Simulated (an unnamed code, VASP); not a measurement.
## Two plane-wave programs on Br

```
Br
1.0
     3.45683   -2.11026    0.00000
     3.45683    2.11026    0.00000
     0.00000    0.00000    8.45821
Br
4
Direct
  0.84430 0.15570 0.11871
  0.65570 0.34430 0.61871
  0.15570 0.84430 0.88129
  0.34430 0.65570 0.38129
```

Alike in both runs: functional PBE; dispersion D3(BJ); k mesh 6 × 6 × 4; occupations gaussian, width 0.1 eV; no spin polarisation.

The unnamed code relaxed the structure, and its values are those at the end. VASP's run is a single point on that final structure, the one shown.

|  | VASP | unnamed code |
| --- | --- | --- |
| version | VASP 6.6.1 | unnamed code |
| potentials or method | VASP PAW PBE potentials, release 64 (Br) | scalar-relativistic, plane waves, PAW |
| plane-wave cutoff (eV) | 520 | 420 |
| valence electrons in the cell | 28 | 28 |

|  | VASP | unnamed code | unnamed code less VASP |
| --- | --- | --- | --- |
| gap on the k mesh at the Fermi level (eV) | 1.37 | 1.37 | -0.001 |
| least direct gap on the mesh (eV) | 1.52 | 1.52 | -0.001 |
| pressure (GPa) | 0.0 | 0.0 | -0.01 |
| rms of the force components (eV/Å) | 0.024 | 0.025 | +0.0014 |

Run times:

|  | unnamed code | VASP |
| --- | --- | --- |
| wall time | 29 s | not given |
| run on | 1 thread | 1 core |
| processor | Arm Neoverse V2 | virtual AMD Turin |
| launch command | `dft run input.yaml --threads 1 --pin off --max-ram 2560MiB --backend cpu --events-out ev --progress --plain --runs-dir out` | `mpirun -np 1 vasp_std > vasp.out` |

Each time is that of a single run on a host shared with other jobs, which can slow it. The unnamed code's time covers its whole relaxation, of 6 steps. The unnamed code was a development build.
